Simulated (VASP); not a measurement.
# CrBrO (Pmmn) in VASP: further runs

The runs below take CrBrO through single point, with LDA.

Everything below comes from runs of VASP 6.6.1. Logs are shortened: lines on timing, memory, paths and dates and some standing lists are left out, and cuts for length are marked.

## (1) The cell of the first run

The structure is orthorhombic, space group Pmmn (No. 59). Conventional cell: a = 3.179 Å, b = 3.743 Å, c = 7.556 Å, α = 90.00°, β = 90.00°, γ = 90.00°. Cr (site symmetry mm2) has 4 O at 1.87 to 1.99 Å and 2 Br at 2.43 Å within 2.5 Å. Within 2.5 Å of O (site symmetry mm2) lie 4 Cr at 1.87 to 1.99 Å. Within 3.2 Å of Br (site symmetry mm2) lie 2 Cr at 2.43 Å and 5 O at 3.04 to 3.05 Å and 2 Br at 3.18 Å.

## (2) Single point, LDA

File INCAR:

```
  ALGO = Normal
  EDIFF = 1E-6
  ENCUT = 520
  ISIF = 2
  ISMEAR = 1
  LASPH = True
  LCHARG = True
  LELF = True
  LREAL = False
  LVHAR = True
  LWAVE = False
  NBANDS = 34
  NELM = 100
  PREC = Accurate
  SIGMA = 0.025
```

File KPOINTS:

```
k-points
0
Gamma
  5 6 2
```

File POSCAR:

```
CrBrO
1.0
    3.7428207141      0.0000000000      0.0000000000
    0.0000000000      3.1786676916      0.0000000000
    0.0000000000      0.0000000000      7.5561076212
Cr O Br
2 2 2
Direct
    0.2500000000      0.2500000000      0.0771137083
    0.7500000000      0.7500000000      0.9228862917
    0.2500000000      0.7500000000      0.9189886287
    0.7500000000      0.2500000000      0.0810113713
    0.2500000000      0.7500000000      0.3210058785
    0.7500000000      0.2500000000      0.6789941215
```

Potentials or basis: VASP PAW LDA potentials, release 64 (Cr_pv, O, Br).

The run is started by

```sh
cat potpaw_LDA.64/Cr_pv/POTCAR potpaw_LDA.64/O/POTCAR potpaw_LDA.64/Br/POTCAR > POTCAR
mpirun -np 1 vasp_std > vasp.out
```

OUTCAR:

```text
EDIFF = 1E-6
   ENCUT = 520
   ISIF = 2
   ISMEAR = 1
   LASPH = True
   LREAL = False
   NELM = 100
   PREC = Accurate

 ion  position               nearest neighbor table
   1  0.250  0.250  0.077-   4 1.87   4 1.87   3 1.99   3 1.99   5 2.43   5 2.43   2 2.72   2 2.72
                             2 2.72   2 2.72
   2  0.750  0.750  0.923-   3 1.87   3 1.87   4 1.99   4 1.99   6 2.43   6 2.43   1 2.72   1 2.72
                             1 2.72   1 2.72
   3  0.250  0.750  0.919-   2 1.87   2 1.87   1 1.99   1 1.99
   4  0.750  0.250  0.081-   1 1.87   1 1.87   2 1.99   2 1.99
   5  0.250  0.750  0.321-   1 2.43   1 2.43
   6  0.750  0.250  0.679-   2 2.43   2 2.43

  LATTYP: Found a simple orthorhombic cell.
 ALAT       =     3.1786676916
 B/A-ratio  =     1.1774809691
 C/A-ratio  =     2.3771304063

  Lattice vectors:

 A1 = (   0.0000000000,  -3.1786676916,   0.0000000000)
 A2 = (   3.7428207141,   0.0000000000,   0.0000000000)
 A3 = (   0.0000000000,   0.0000000000,   7.5561076212)

Analysis of symmetry for initial positions (statically):
=====================================================================
 Subroutine PRICEL returns:
 Original cell was already a primitive cell.

 Routine SETGRP: Setting up the symmetry group for a
 simple orthorhombic supercell.

 Subroutine GETGRP returns: Found  8 space group operations
 (whereof  2 operations were pure point group operations)
 out of a pool of  8 trial point group operations.

The static configuration has the point symmetry S_2 .
 The point group associated with its full space group is D_2h.

Analysis of symmetry for dynamics (positions and initial velocities):
=====================================================================
 Subroutine PRICEL returns:
 Original cell was already a primitive cell.

 Routine SETGRP: Setting up the symmetry group for a
 simple orthorhombic supercell.

 Subroutine GETGRP returns: Found  8 space group operations
 (whereof  2 operations were pure point group operations)
 out of a pool of  8 trial point group operations.

The dynamic configuration has the point symmetry S_2 .
 The point group associated with its full space group is D_2h.

 Subroutine INISYM returns: Found  8 space group operations
 (whereof  2 operations are pure point group operations),
 and found     1 'primitive' translations

----------------------------------------------------------------------------------------

                                     Primitive cell

  volume of cell :      89.8964

  direct lattice vectors                    reciprocal lattice vectors
     3.742820714  0.000000000  0.000000000     0.267178173  0.000000000  0.000000000
     0.000000000  3.178667692  0.000000000     0.000000000  0.314597214  0.000000000
     0.000000000  0.000000000  7.556107621     0.000000000  0.000000000  0.132343271

  length of vectors
     3.742820714  3.178667692  7.556107621     0.267178173  0.314597214  0.132343271

  position of ions in fractional coordinates (direct lattice)
     0.250000000  0.250000000  0.077113708
     0.750000000  0.750000000  0.922886292
     0.250000000  0.750000000  0.918988629
     0.750000000  0.250000000  0.081011371
     0.250000000  0.750000000  0.321005879
     0.750000000  0.250000000  0.678994121

  ion indices of the primitive-cell ions
   primitive index   ion index
                 1           1
                 2           2
                 3           3
                 4           4
                 5           5
                 6           6

----------------------------------------------------------------------------------------

 KPOINTS: k-points

Automatic generation of k-mesh.
 Grid dimensions read from file:
 generate k-points for:    5    6    2

 Generating k-lattice:

  Cartesian coordinates                     Fractional coordinates (reciprocal lattice)
     0.053435635  0.000000000  0.000000000     0.200000000  0.000000000  0.000000000
     0.000000000  0.052432869  0.000000000     0.000000000  0.166666667  0.000000000
     0.000000000  0.000000000  0.066171636     0.000000000  0.000000000  0.500000000

  Length of vectors
     0.053435635  0.052432869  0.066171636

  Shift w.r.t. Gamma in fractional coordinates (k-lattice)
     0.000000000  0.000000000  0.000000000

 Subroutine IBZKPT returns following result:
 ===========================================

 Found     24 irreducible k-points:

 Following reciprocal coordinates:
            Coordinates               Weight
  0.000000  0.000000  0.000000      1.000000
  0.200000  0.000000  0.000000      2.000000
  0.400000  0.000000  0.000000      2.000000
  0.000000  0.166667  0.000000      2.000000
  0.200000  0.166667  0.000000      4.000000
  0.400000  0.166667  0.000000      4.000000
[... 16 lines left out ...]
  0.200000  0.500000  0.500000      2.000000
  0.400000  0.500000  0.500000      2.000000
   k-points           NKPTS =     24   k-points in BZ     NKDIM =     24   number of bands    NBANDS=     34
   number of dos      NEDOS =    301   number of ions     NIONS =      6
   total plane-waves  NPLWV =  37632
   dimension x,y,z NGX =    28 NGY =   24 NGZ =   56
   dimension x,y,z NGXF=    56 NGYF=   48 NGZF=  112
   ions per type =               2   2   2
   NGX,Y,Z   is equivalent  to a cutoff of  12.44, 12.55, 12.32 a.u.
   NGXF,Y,Z  is equivalent  to a cutoff of  24.87, 25.10, 24.64 a.u.
 SYSTEM =  unknown system
   PREC   = accura    normal or accurate (medium, high low for compatibility)
   ISTART =      0    job   : 0-new  1-cont  2-samecut
   ICHARG =      2    charge: 1-file 2-atom 10-const
   ISPIN  =      1    spin polarized calculation?
   LNONCOLLINEAR =      F non collinear calculations
   LSORBIT =      F    spin-orbit coupling
   LASPH  =      T    aspherical Exc in radial PAW
   ENCUT  =  520.0 eV  38.22 Ry    6.18 a.u.   6.96  5.91 14.05*2*pi/ulx,y,z
   NELM   =    100;   NELMIN=  2; NELMDL= -5     # of ELM steps
   EDIFF  = 0.1E-05   stopping-criterion for ELM
   LREAL  =      F    real-space projection
   EDIFFG = 0.1E-04   stopping-criterion for IOM
   NSW    =      0    number of steps for IOM
   IBRION =     -1    ionic relax: 0-MD 1-quasi-New 2-CG
   NFREE  =      0    steps in history (QN), initial steepest desc. (CG)
   ISIF   =      2    stress and relaxation
   ISYM   =      2    0-nonsym 1-usesym 2-fastsym
   POTIM  = 0.5000    time-step for ionic-motion
   TEBEG  =    0.0;   TEEND  =   0.0 temperature during run
   PSTRESS=    0.0 pullay stress
   NELECT =      50.0000    total number of electrons
   NUPDOWN=      -1.0000    fix difference up-down
   EMIN   =  10.00;   EMAX   =-10.00  energy-range for DOS
   EFERMI =   0.00;   METHOD = LEGACY
   ISMEAR =     1;   SIGMA  =   0.03  broadening in eV -4-tet -1-fermi 0-gaus
   EFERMI_NEDOS =   21; number of points for ismear=-14 and -15
   IALGO  =     38    algorithm
   IMIX   =      4    mixing-type and parameters
     AMIX     =   0.40;   BMIX     =  1.00
     AMIX_MAG =   1.60;   BMIX_MAG =  1.00
  volume/ion in A,a.u.               =      14.98       101.11
  Fermi-wavevector in a.u.,A,eV,Ry     =   1.346328  2.544190 24.661892  1.812598
  Thomas-Fermi vector in A             =   2.474168
   LORBIT       =      0    0 simple, 1 ext, 2 COOP (PROOUT), +10 PAW based schemes
   GGA     = CA    functional components
   LHFCALC =     F    Hartree Fock is set to
   AEXX    =    0.0000 exact exchange contribution
   IVDW    =     0    specifies the selected vdW correction
   LEPSILON=     F    determine dielectric tensor
   LRPA    =     F    only Hartree local field effects (RPA)
 non-spin polarized calculation
 Methfessel and Paxton  Order N= 1 SIGMA  =   0.03
  energy-cutoff  :      520.00
  volume of cell :       89.90
 maximum number of plane-waves:      2436
 NGX is ok and might be reduce to    28
   NGX = 13   NGY = 11   NGZ = 29

 number of electron      50.0000003 magnetization

 Free energy of the ion-electron system (eV)
  ---------------------------------------------------
  ext. energy  EPLUGINS =         0.00000000
  ---------------------------------------------------
  free energy    TOTEN  =       -43.24336894 eV

  energy without entropy =      -43.24367606  energy(sigma->0) =      -43.24347131

 E-fermi :   5.4460     XC(G=0): -11.0465

 val. band max:        5.4331287935   @ k =   0.4000   0.1667   0.0000
 cond. band min:       5.4568620758   @ k =   0.4000   0.5000   0.5000
 fundamental gap:      0.0237332823
 Fermi energy:         5.4459932198

 k-point     1 :       0.0000    0.0000    0.0000
  band No.  band energies     occupation
      1     -38.6530      2.00000
      2     -38.4074      2.00000
      3     -38.1440      2.00000
      4     -37.9807      2.00000
      5     -37.9711      2.00000
      6     -37.9096      2.00000
[... 26 lines left out ...]
     33      10.0733      0.00000
     34      10.2899      0.00000

 k-point     2 :       0.2000    0.0000    0.0000
  band No.  band energies     occupation
      1     -38.6446      2.00000
      2     -38.4497      2.00000
      3     -38.1281      2.00000
      4     -37.9960      2.00000
      5     -37.9549      2.00000
      6     -37.9085      2.00000
[... 26 lines left out ...]
     33      10.0806      0.00000
     34      10.0845      0.00000

 k-point     3 :       0.4000    0.0000    0.0000
  band No.  band energies     occupation
      1     -38.6092      2.00000
      2     -38.5366      2.00000
      3     -38.0867      2.00000
      4     -38.0363      2.00000
      5     -37.9274      2.00000
      6     -37.9114      2.00000
[... 26 lines left out ...]
     33      10.0901      0.00000
     34      10.0916      0.00000
[... 704 lines left out ...]
 k-point    23 :       0.2000    0.5000    0.5000
  band No.  band energies     occupation
      1     -38.5548      2.00000
      2     -38.5548      2.00000
      3     -38.1381      2.00000
      4     -38.1381      2.00000
      5     -37.9063      2.00000
      6     -37.9063      2.00000
[... 26 lines left out ...]
     33      10.0824      0.00000
     34      10.0824      0.00000

 k-point    24 :       0.4000    0.5000    0.5000
  band No.  band energies     occupation
      1     -38.5961      2.00000
      2     -38.5961      2.00000
      3     -38.0925      2.00000
      4     -38.0925      2.00000
      5     -37.9224      2.00000
      6     -37.9224      2.00000
[... 26 lines left out ...]
     33      10.0900      0.00000
     34      10.0916      0.00000

------------------------ aborting loop because EDIFF is reached ----------------------------------------

  FORCE on cell =-STRESS in cart. coord.  units (eV):
  Direction    XX          YY          ZZ          XY          YZ          ZX
  --------------------------------------------------------------------------------------
  -------------------------------------------------------------------------------------
  Total        0.4560336      0.3344956      0.1048483      0.0000000      0.0000000      0.0000000
  in kB        8.1276523      5.9615431      1.8686567      0.0000000      0.0000000      0.0000000
  external PRESSURE =       5.3192840 kB  Pullay stress =       0.0000000 kB

 VOLUME and BASIS-vectors are now :
 -----------------------------------------------------------------------------
  energy-cutoff  :      520.00
  volume of cell :       89.90
      direct lattice vectors                 reciprocal lattice vectors
     3.742820714  0.000000000  0.000000000     0.267178173  0.000000000  0.000000000
     0.000000000  3.178667692  0.000000000     0.000000000  0.314597214  0.000000000
     0.000000000  0.000000000  7.556107621     0.000000000  0.000000000  0.132343271

 POSITION                                       TOTAL-FORCE (eV/Angst)
 -----------------------------------------------------------------------------------
      0.93571      0.79467      0.58268        -0.000000      0.000000      0.066465
      2.80712      2.38400      6.97343         0.000000     -0.000000     -0.066465
      0.93571      2.38400      6.94398         0.000000     -0.000000     -0.033218
      2.80712      0.79467      0.61213         0.000000     -0.000000      0.033218
      0.93571      2.38400      2.42555         0.000000     -0.000000      0.020311
      2.80712      0.79467      5.13055        -0.000000     -0.000000     -0.020311
 -----------------------------------------------------------------------------------
    total drift:                                0.000000      0.000000      0.000000

  FREE ENERGIE OF THE ION-ELECTRON SYSTEM (eV)
  ---------------------------------------------------
  free  energy   TOTEN  =       -43.2433689352 eV

  energy  without entropy=      -43.2436760574  energy(sigma->0) =      -43.24347131
```

It took 68 s on 1 thread of AMD EPYC 7R13 (Zen 3), shared host; peak memory 0.17 GiB.

What came out:

| Item | Value |
| --- | --- |
| Free energy | -43.2434 eV |
| Pressure | 0.5 GPa |
| Largest force | 0.066 eV/Å |
| Band gap on the k mesh | zero (bands 25 and 26 overlap by 0.25 eV) |

Forces on the atoms (eV/Å):
```
Cr   0.000  0.000  0.066
Cr   0.000  0.000 -0.066
O    0.000  0.000 -0.033
O    0.000  0.000  0.033
Br   0.000  0.000  0.020
Br   0.000  0.000 -0.020
```

Caveat: the k points lie up to 0.42 Å⁻¹ apart; the run has no spin polarisation; semilocal functionals often make such compounds metallic where correlation or magnetic order opens a gap, which also shifts bond lengths. With open d or f shells a metallic result of LDA can be an artefact of self-interaction; +U or a hybrid may open a gap.

## (3) Single point, LDA

This run uses another cell than the first one, of 15.11 Å³/atom.

File INCAR:

```
SYSTEM = CrBrO
  PREC = Accurate
  ENCUT = 520
  EDIFF = 1E-6
  ISMEAR = -1
  SIGMA = 0.1
  LREAL = .False.
  LASPH = .True.
  NELM = 80
  ALGO = Normal
  ISIF = 2
  LWAVE = .False.
  LCHARG = .True.
  LELF = .True.
  LVHAR = .True.
  NBANDS = 34
```

File KPOINTS:

```
Automatic mesh
0
Gamma
  5 6 2
  0 0 0
```

File POSCAR:

```
CrBrO
1.0
    3.7425401592      0.0000000000      0.0000000000
    0.0000000000      3.1885845237      0.0000000000
    0.0000000000      0.0000000000      7.5994249671
Cr O Br
2 2 2
Direct
    0.2500000000      0.2500000000      0.0816347170
    0.7500000000      0.7500000000      0.9183652830
    0.2500000000      0.7500000000      0.9235677443
    0.7500000000      0.2500000000      0.0764322557
    0.2500000000      0.7500000000      0.3219151390
    0.7500000000      0.2500000000      0.6780848610
```

Potentials or basis: VASP PAW LDA potentials, release 64 (Cr_pv, O, Br).

The run is started by

```sh
cat potpaw_LDA.64/Cr_pv/POTCAR potpaw_LDA.64/O/POTCAR potpaw_LDA.64/Br/POTCAR > POTCAR
mpirun -np 1 vasp_std > vasp.out
```

It took 75 s on 1 thread of AMD EPYC 7R13 (Zen 3), shared host; peak memory 0.17 GiB.

Results (log left out):

- Free energy: -43.3967 eV
- Pressure: 0.5 GPa
- Largest force: 0.064 eV/Å
- Band gap on the k mesh: zero (bands 25 and 26 overlap by 0.25 eV)

Forces on the atoms (eV/Å):
```
Cr   0.000  0.000  0.064
Cr   0.000  0.000 -0.064
O    0.000  0.000 -0.024
O    0.000  0.000  0.024
Br   0.000  0.000  0.020
Br   0.000  0.000 -0.020
```

Stress tensor (GPa, compression positive):
```
0.78 0.00 0.00
0.00 0.50 0.00
0.00 0.00 0.20
```

Levels at points of the mesh, in eV from the Fermi level:
```
           k point  band 23  band 24  band 25  band 26  band 27  band 28
(0.00, 0.00, 0.00)    -1.60    -0.97    -0.45    -0.10     0.05     0.13
(0.00, 0.50, 0.00)    -1.30    -1.30    -0.06    -0.06     0.32     0.32
(0.00, 0.00, 0.50)    -1.84    -0.95    -0.24    -0.09    -0.08     0.05
(0.00, 0.50, 0.50)    -1.26    -1.26    -0.14    -0.14     0.30     0.30
```

Caveat: the k points lie up to 0.41 Å⁻¹ apart; the run has no spin polarisation; semilocal functionals often make such compounds metallic where correlation or magnetic order opens a gap, which also shifts bond lengths. With open d or f shells a metallic result of LDA can be an artefact of self-interaction; +U or a hybrid may open a gap.

## (4) Single point, LDA

This run uses another cell than the first one, of 15.11 Å³/atom.

File INCAR:

```
SYSTEM = CrBrO
ALGO = Normal
EDIFF = 1E-6
ENCUT = 520
GGA = CA
ISIF = 2
ISMEAR = -1
LASPH = .True.
LCHARG = .False.
LREAL = .False.
LWAVE = .False.
NBANDS = 34
NELM = 100
PREC = Accurate
SIGMA = 0.1
```

File KPOINTS:

```
k-points
0
Gamma
  5 6 2
  0 0 0
```

File POSCAR:

```
CrBrO
1.0
    3.7424926318      0.0000000000      0.0000000000
    0.0000000000      3.1880727956      0.0000000000
    0.0000000000      0.0000000000      7.5996820843
Cr O Br
2 2 2
Direct
    0.2500000000      0.2500000000      0.0815871217
    0.7500000000      0.7500000000      0.9184128783
    0.2500000000      0.7500000000      0.9235103504
    0.7500000000      0.2500000000      0.0764896496
    0.2500000000      0.7500000000      0.3219583537
    0.7500000000      0.2500000000      0.6780416463
```

The run is started by

```sh
cat potpaw_LDA.64/Cr_pv/POTCAR potpaw_LDA.64/O/POTCAR potpaw_LDA.64/Br/POTCAR > POTCAR
mpirun -np 1 vasp_std > vasp.out
```

Run time: 80 s. Hardware: 1 thread of AMD EPYC 7R13 (Zen 3), shared host; peak memory 0.17 GiB.

The run converged. Its results:

| Item | Value |
| --- | --- |
| Free energy | -43.3966 eV |
| Pressure | 0.5 GPa |
| Largest force | 0.068 eV/Å |
| Band gap on the k mesh | zero (bands 25 and 26 overlap by 0.25 eV) |

Forces on the atoms (eV/Å):
```
Cr   0.000  0.000  0.068
Cr   0.000  0.000 -0.068
O    0.000  0.000 -0.023
O    0.000  0.000  0.023
Br   0.000  0.000  0.016
Br   0.000  0.000 -0.016
```

Stress tensor (GPa, compression positive):
```
0.80 0.00 0.00
0.00 0.50 0.00
0.00 0.00 0.18
```

Levels at points of the mesh, in eV from the Fermi level:
| k point | band 21 | band 22 | band 23 | band 24 | band 25 | band 26 | band 27 | band 28 | band 29 | band 30 |
| --- | --- | --- | --- | --- | --- | --- | --- | --- | --- | --- |
| (0.00, 0.00, 0.00) | -2.44 | -2.01 | -1.60 | -0.97 | -0.46 | -0.10 | 0.05 | 0.13 | 0.70 | 1.52 |
| (0.00, 0.50, 0.00) | -2.55 | -2.55 | -1.30 | -1.30 | -0.06 | -0.06 | 0.32 | 0.32 | 0.85 | 0.85 |
| (0.00, 0.00, 0.50) | -2.33 | -2.01 | -1.84 | -0.95 | -0.24 | -0.09 | -0.08 | 0.05 | 0.93 | 1.44 |
| (0.00, 0.50, 0.50) | -2.57 | -2.57 | -1.26 | -1.26 | -0.14 | -0.14 | 0.30 | 0.30 | 1.02 | 1.02 |

Caveat: the k points lie up to 0.41 Å⁻¹ apart; the run has no spin polarisation; semilocal functionals often make such compounds metallic where correlation or magnetic order opens a gap, which also shifts bond lengths. With open d or f shells a metallic result of LDA can be an artefact of self-interaction; +U or a hybrid may open a gap.

## (5) The runs side by side

| cell | smearing | gap on the mesh (eV) | pressure (GPa) | largest force (eV/Å) |
| --- | --- | --- | --- | --- |
| a = 3.743, b = 3.179, c = 7.556 Å, 6 atoms, atomic positions A | methfessel-paxton 0.025 eV | none | 0.5 | 0.07 |
| a = 3.743, b = 3.189, c = 7.599 Å, 6 atoms, atomic positions B | fermi-dirac 0.1 eV | none | 0.5 | 0.06 |
| a = 3.742, b = 3.188, c = 7.600 Å, 6 atoms, atomic positions C | fermi-dirac 0.1 eV | none | 0.5 | 0.07 |

Alike in all rows: task single point; level LDA; potentials or basis VASP PAW LDA potentials, release 64 (Cr_pv, O, Br); no spin polarisation; k mesh 5 × 6 × 2; cutoff (eV) 520.

Caveats: all runs use coarse meshes; the run has no spin polarisation; semilocal functionals often make such compounds metallic where correlation or magnetic order opens a gap, which also shifts bond lengths.

Absolute energies hang on the potentials; compare differences alone.

The gap in the log of VASP goes by the Fermi energy; the results here count the filled bands.